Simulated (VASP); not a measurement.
# HfTi2Ge3 (P4mm) in VASP: single point with PBE

Aim: the single point of HfTi2Ge3 with PBE.

Program: VASP 6.6.1. These are calculated values, not measurements. Logs are shortened: lines on timing, memory, paths and dates and some standing lists are left out, and cuts for length are marked.

## 1. The cell of the first run

Symmetry: P4mm, No. 99, tetragonal system. The conventional cell has a = 3.491 Å, b = 3.491 Å, c = 8.507 Å, α = 90.00°, β = 90.00°, γ = 90.00°. Hf (site symmetry 4mm) has 5 Ge at 2.78 to 2.84 Å and 5 Ti at 2.94 to 2.95 Å and 4 Hf at 3.49 Å within 3.7 Å. Within 3.6 Å of Ti (site symmetry 4mm) lie 6 Ge at 2.73 to 3.01 Å and 4 Hf at 2.95 Å and 4 Ti at 3.49 Å. Ti (site symmetry 4mm) has 9 Ge at 2.75 to 2.91 Å and 1 Hf at 2.94 Å and 4 Ti at 3.49 Å within 3.6 Å. Within 3.6 Å of Ge (site symmetry 4mm) lie 9 Ge at 2.74 to 3.49 Å and 5 Ti at 2.75 to 2.76 Å. Within 3.6 Å of Ge (site symmetry 4mm) lie 5 Ge at 2.74 to 3.49 Å and 4 Hf at 2.84 Å and 5 Ti at 2.91 to 3.01 Å. Within 3.6 Å of Ge (site symmetry 4mm) lie 5 Ti at 2.73 to 2.79 Å and 1 Hf at 2.78 Å and 8 Ge at 2.93 to 3.49 Å.

The cell was generated, and may not be a known phase.

## 2. Single point, PBE

File INCAR:

```
SYSTEM = HfTi2Ge3
PREC     = Accurate       ! precision mode
ENCUT    = 500            ! plane-wave cutoff, eV
EDIFF    = 1E-6           ! SCF threshold, eV
ISMEAR   = 0              ! smearing method
SIGMA    = 0.2            ! smearing width, eV
LREAL    = .False.        ! projectors in reciprocal space
LASPH    = .True.         ! aspherical terms in the spheres
NELM     = 120            ! most SCF steps
ALGO     = Normal         ! electronic algorithm
ISIF     = 2              ! what is computed and relaxed
LWAVE    = .False.        ! write WAVECAR
LCHARG   = .False.        ! write CHGCAR
GGA      = PE             ! functional
NBANDS   = 47             ! bands
GGA_COMPAT= .False.
```

File KPOINTS:

```
Automatic mesh
0
Gamma
  5 5 2
  0 0 0
```

File POSCAR:

```
HfTi2Ge3
1.0
    3.4909106019      0.0000000000      0.0000000000
    0.0000000000      3.4909106019      0.0000000000
    0.0000000000      0.0000000000      8.5071019743
Hf Ti Ge
1 2 3
Direct
    0.5000000000      0.5000000000      0.1699929772
    0.0000000000      0.0000000000      0.9808411443
    0.5000000000      0.5000000000      0.5153662701
    0.0000000000      0.0000000000      0.6567661259
    0.0000000000      0.0000000000      0.3342067071
    0.5000000000      0.5000000000      0.8428267854
```

Potentials or basis: VASP PAW PBE potentials, release 64 (Hf_pv, Ti_sv, Ge_d).

The run is started by

```console
> cat potpaw_PBE.64/Hf_pv/POTCAR potpaw_PBE.64/Ti_sv/POTCAR potpaw_PBE.64/Ge_d/POTCAR > POTCAR
> mpirun -np 1 vasp_std > vasp.out
```

OUTCAR:

```text
SYSTEM = HfTi2Ge3
   PREC = Accurate
   ENCUT = 500
   EDIFF = 1E-6
   ISMEAR = 0
   LREAL = .False.
   LASPH = .True.
   NELM = 120
   ISIF = 2
   GGA = PE

 ion  position               nearest neighbor table
   1  0.500  0.500  0.170-   6 2.78   5 2.84   5 2.84   5 2.84   5 2.84   3 2.94   2 2.95   2 2.95
                             2 2.95   2 2.95
   2  0.000  0.000  0.981-   6 2.73   6 2.73   6 2.73   6 2.73   4 2.76   1 2.95   1 2.95   1 2.95
                             1 2.95
   3  0.500  0.500  0.515-   4 2.75   4 2.75   4 2.75   4 2.75   6 2.79   5 2.91   5 2.91   5 2.91
                             5 2.91   1 2.94
   4  0.000  0.000  0.657-   5 2.74   3 2.75   3 2.75   3 2.75   3 2.75   2 2.76
   5  0.000  0.000  0.334-   4 2.74   1 2.84   1 2.84   1 2.84   1 2.84   3 2.91   3 2.91   3 2.91
                             3 2.91
   6  0.500  0.500  0.843-   2 2.73   2 2.73   2 2.73   2 2.73   1 2.78   3 2.79

  LATTYP: Found a simple tetragonal cell.
 ALAT       =     3.4909106019
 C/A-ratio  =     2.4369291983

  Lattice vectors:

 A1 = (   3.4909106019,   0.0000000000,   0.0000000000)
 A2 = (   0.0000000000,   3.4909106019,   0.0000000000)
 A3 = (   0.0000000000,   0.0000000000,   8.5071019743)

Analysis of symmetry for initial positions (statically):
=====================================================================
 Subroutine PRICEL returns:
 Original cell was already a primitive cell.

 Routine SETGRP: Setting up the symmetry group for a
 simple tetragonal supercell.

 Subroutine GETGRP returns: Found  8 space group operations
 (whereof  8 operations were pure point group operations)
 out of a pool of 16 trial point group operations.

The static configuration has the point symmetry C_4v.

Analysis of symmetry for dynamics (positions and initial velocities):
=====================================================================
 Subroutine PRICEL returns:
 Original cell was already a primitive cell.

 Routine SETGRP: Setting up the symmetry group for a
 simple tetragonal supercell.

 Subroutine GETGRP returns: Found  8 space group operations
 (whereof  8 operations were pure point group operations)
 out of a pool of 16 trial point group operations.

The dynamic configuration has the point symmetry C_4v.

 Subroutine INISYM returns: Found  8 space group operations
 (whereof  8 operations are pure point group operations),
 and found     1 'primitive' translations

----------------------------------------------------------------------------------------

                                     Primitive cell

  volume of cell :     103.6714

  direct lattice vectors                    reciprocal lattice vectors
     3.490910602  0.000000000  0.000000000     0.286458209  0.000000000  0.000000000
     0.000000000  3.490910602  0.000000000     0.000000000  0.286458209  0.000000000
     0.000000000  0.000000000  8.507101974     0.000000000  0.000000000  0.117548844

  length of vectors
     3.490910602  3.490910602  8.507101974     0.286458209  0.286458209  0.117548844

  position of ions in fractional coordinates (direct lattice)
     0.500000000  0.500000000  0.169992977
     0.000000000  0.000000000  0.980841144
     0.500000000  0.500000000  0.515366270
     0.000000000  0.000000000  0.656766126
     0.000000000  0.000000000  0.334206707
     0.500000000  0.500000000  0.842826785

  ion indices of the primitive-cell ions
   primitive index   ion index
                 1           1
                 2           2
                 3           3
                 4           4
                 5           5
                 6           6

----------------------------------------------------------------------------------------

 KPOINTS: Automatic mesh

Automatic generation of k-mesh.
 Grid dimensions read from file:
 generate k-points for:    5    5    2

 Generating k-lattice:

  Cartesian coordinates                     Fractional coordinates (reciprocal lattice)
     0.057291642  0.000000000  0.000000000     0.200000000  0.000000000  0.000000000
     0.000000000  0.057291642  0.000000000     0.000000000  0.200000000  0.000000000
     0.000000000  0.000000000  0.058774422     0.000000000  0.000000000  0.500000000

  Length of vectors
     0.057291642  0.057291642  0.058774422

  Shift w.r.t. Gamma in fractional coordinates (k-lattice)
     0.000000000  0.000000000  0.000000000

 Subroutine IBZKPT returns following result:
 ===========================================

 Found     12 irreducible k-points:

 Following reciprocal coordinates:
            Coordinates               Weight
  0.000000  0.000000  0.000000      1.000000
  0.200000  0.000000  0.000000      4.000000
  0.400000  0.000000  0.000000      4.000000
  0.200000  0.200000  0.000000      4.000000
  0.400000  0.200000  0.000000      8.000000
  0.400000  0.400000  0.000000      4.000000
  0.000000  0.000000  0.500000      1.000000
  0.200000  0.000000  0.500000      4.000000
  0.400000  0.000000  0.500000      4.000000
  0.200000  0.200000  0.500000      4.000000
  0.400000  0.200000  0.500000      8.000000
  0.400000  0.400000  0.500000      4.000000
   k-points           NKPTS =     12   k-points in BZ     NKDIM =     12   number of bands    NBANDS=     47
   number of dos      NEDOS =    301   number of ions     NIONS =      6
   total plane-waves  NPLWV =  50176
   dimension x,y,z NGX =    28 NGY =   28 NGZ =   64
   dimension x,y,z NGXF=    56 NGYF=   56 NGZF=  128
   ions per type =               1   2   3
   NGX,Y,Z   is equivalent  to a cutoff of  13.33, 13.33, 12.51 a.u.
   NGXF,Y,Z  is equivalent  to a cutoff of  26.67, 26.67, 25.01 a.u.
 SYSTEM =  HfTi2Ge3
   PREC   = accura    normal or accurate (medium, high low for compatibility)
   ISTART =      0    job   : 0-new  1-cont  2-samecut
   ICHARG =      2    charge: 1-file 2-atom 10-const
   ISPIN  =      1    spin polarized calculation?
   LNONCOLLINEAR =      F non collinear calculations
   LSORBIT =      F    spin-orbit coupling
   LASPH  =      T    aspherical Exc in radial PAW
   ENCUT  =  500.0 eV  36.75 Ry    6.06 a.u.   6.36  6.36 15.51*2*pi/ulx,y,z
   NELM   =    120;   NELMIN=  2; NELMDL= -5     # of ELM steps
   EDIFF  = 0.1E-05   stopping-criterion for ELM
   LREAL  =      F    real-space projection
   EDIFFG = 0.1E-04   stopping-criterion for IOM
   NSW    =      0    number of steps for IOM
   IBRION =     -1    ionic relax: 0-MD 1-quasi-New 2-CG
   NFREE  =      0    steps in history (QN), initial steepest desc. (CG)
   ISIF   =      2    stress and relaxation
   ISYM   =      2    0-nonsym 1-usesym 2-fastsym
   POTIM  = 0.5000    time-step for ionic-motion
   TEBEG  =    0.0;   TEEND  =   0.0 temperature during run
   PSTRESS=    0.0 pullay stress
   NELECT =      76.0000    total number of electrons
   NUPDOWN=      -1.0000    fix difference up-down
   EMIN   =  10.00;   EMAX   =-10.00  energy-range for DOS
   EFERMI =   0.00;   METHOD = LEGACY
   ISMEAR =     0;   SIGMA  =   0.20  broadening in eV -4-tet -1-fermi 0-gaus
   EFERMI_NEDOS =   21; number of points for ismear=-14 and -15
   IALGO  =     38    algorithm
   IMIX   =      4    mixing-type and parameters
     AMIX     =   0.40;   BMIX     =  1.00
     AMIX_MAG =   1.60;   BMIX_MAG =  1.00
  volume/ion in A,a.u.               =      17.28       116.60
  Fermi-wavevector in a.u.,A,eV,Ry     =   1.476136  2.789492 29.646783  2.178977
  Thomas-Fermi vector in A             =   2.590700
   LORBIT       =      0    0 simple, 1 ext, 2 COOP (PROOUT), +10 PAW based schemes
   GGA     = PE    functional components
   LHFCALC =     F    Hartree Fock is set to
   AEXX    =    0.0000 exact exchange contribution
   IVDW    =     0    specifies the selected vdW correction
   LEPSILON=     F    determine dielectric tensor
   LRPA    =     F    only Hartree local field effects (RPA)
 non-spin polarized calculation
 Gauss-broadening in eV      SIGMA  =   0.20
  energy-cutoff  :      500.00
  volume of cell :      103.67
 maximum number of plane-waves:      2648
 NGX is ok and might be reduce to    28

 number of electron      75.9999948 magnetization

 Free energy of the ion-electron system (eV)
  ---------------------------------------------------
  ext. energy  EPLUGINS =         0.00000000
  ---------------------------------------------------
  free energy    TOTEN  =       -41.15883225 eV

  energy without entropy =      -41.06645044  energy(sigma->0) =      -41.11264135

 E-fermi :   7.4811     XC(G=0): -11.8053

 val. band max:        7.4503266875   @ k =   0.2000   0.2000   0.5000
 cond. band min:       7.4923434908   @ k =   0.0000   0.0000   0.0000
 fundamental gap:      0.0420168033
 Fermi energy:         7.4811382254

 k-point     1 :       0.0000    0.0000    0.0000
  band No.  band energies     occupation
      1     -49.3276      2.00000
      2     -49.0215      2.00000
      3     -25.6295      2.00000
      4     -25.5708      2.00000
      5     -25.5708      2.00000
      6     -25.3957      2.00000
[... 39 lines left out ...]
     46       9.7139      0.00000
     47      10.7496      0.00000

 k-point     2 :       0.2000    0.0000    0.0000
  band No.  band energies     occupation
      1     -49.3262      2.00000
      2     -49.0200      2.00000
      3     -25.6269      2.00000
      4     -25.5934      2.00000
      5     -25.5689      2.00000
      6     -25.3958      2.00000
[... 39 lines left out ...]
     46      10.3933      0.00000
     47      10.4453      0.00000

 k-point     3 :       0.4000    0.0000    0.0000
  band No.  band energies     occupation
      1     -49.3238      2.00000
      2     -49.0177      2.00000
      3     -25.6298      2.00000
      4     -25.6225      2.00000
      5     -25.5657      2.00000
      6     -25.3963      2.00000
[... 439 lines left out ...]
     46      10.2299      0.00000
     47      11.1650      0.00000

 k-point    12 :       0.4000    0.4000    0.5000
  band No.  band energies     occupation
      1     -49.3201      2.00000
      2     -49.0138      2.00000
      3     -25.6222      2.00000
      4     -25.6216      2.00000
      5     -25.6168      2.00000
      6     -25.3826      2.00000
[... 39 lines left out ...]
     46      10.2987      0.00000
     47      10.4426      0.00000

------------------------ aborting loop because EDIFF is reached ----------------------------------------

  FORCE on cell =-STRESS in cart. coord.  units (eV):
  Direction    XX          YY          ZZ          XY          YZ          ZX
  --------------------------------------------------------------------------------------
  -------------------------------------------------------------------------------------
  Total       -0.0607237     -0.0607237     -0.1634159      0.0000000      0.0000000      0.0000000
  in kB       -0.9384475     -0.9384475     -2.5254902      0.0000000      0.0000000      0.0000000
  external PRESSURE =      -1.4674617 kB  Pullay stress =       0.0000000 kB

 VOLUME and BASIS-vectors are now :
 -----------------------------------------------------------------------------
  energy-cutoff  :      500.00
  volume of cell :      103.67
      direct lattice vectors                 reciprocal lattice vectors
     3.490910602  0.000000000  0.000000000     0.286458209  0.000000000  0.000000000
     0.000000000  3.490910602  0.000000000     0.000000000  0.286458209  0.000000000
     0.000000000  0.000000000  8.507101974     0.000000000  0.000000000  0.117548844

 POSITION                                       TOTAL-FORCE (eV/Angst)
 -----------------------------------------------------------------------------------
      1.74546      1.74546      1.44615         0.000000      0.000000     -0.002431
      0.00000      0.00000      8.34412        -0.000000     -0.000000      0.043224
      1.74546      1.74546      4.38427         0.000000     -0.000000     -0.032401
      0.00000      0.00000      5.58718        -0.000000     -0.000000      0.008592
      0.00000      0.00000      2.84313         0.000000     -0.000000     -0.022752
      1.74546      1.74546      7.17001         0.000000     -0.000000      0.005768
 -----------------------------------------------------------------------------------
    total drift:                               -0.000000      0.000000     -0.001574

  FREE ENERGIE OF THE ION-ELECTRON SYSTEM (eV)
  ---------------------------------------------------
  free  energy   TOTEN  =       -41.1588322476 eV

  energy  without entropy=      -41.0664504426  energy(sigma->0) =      -41.11264135
```

It took 72 s on 1 thread of Intel Xeon 8481C, shared host; peak memory 0.24 GiB.

Results:

* Free energy: -41.1588 eV
* Pressure: -0.1 GPa
* Largest force: 0.043 eV/Å
* Band gap on the k mesh: zero (bands 38 and 39 overlap by 1.02 eV)

Forces on the atoms (eV/Å):
```
Hf   0.000  0.000 -0.002
Ti   0.000  0.000  0.043
Ti   0.000  0.000 -0.032
Ge   0.000  0.000  0.009
Ge   0.000  0.000 -0.023
Ge   0.000  0.000  0.006
```

Stress tensor (GPa, compression positive):
```
-0.09  0.00  0.00
 0.00 -0.09  0.00
 0.00  0.00 -0.25
```

Levels at points of the mesh, in eV from the Fermi level:
```csv
k point,band 35,band 36,band 37,band 38,band 39,band 40,band 41,band 42
"(0.00, 0.00, 0.00)",-0.46,0.01,0.01,0.24,1.16,1.29,1.41,1.41
"(0.00, 0.00, 0.50)",-0.54,-0.20,-0.20,0.64,1.25,1.29,1.29,1.29
```

Caveat: the k points lie up to 0.37 Å⁻¹ apart, too coarse for converged energies and pressures of a metal; spin-orbit coupling is left out, which moves the levels of the heavy elements.

The gap in the log of VASP goes by the Fermi energy; the results here count the filled bands.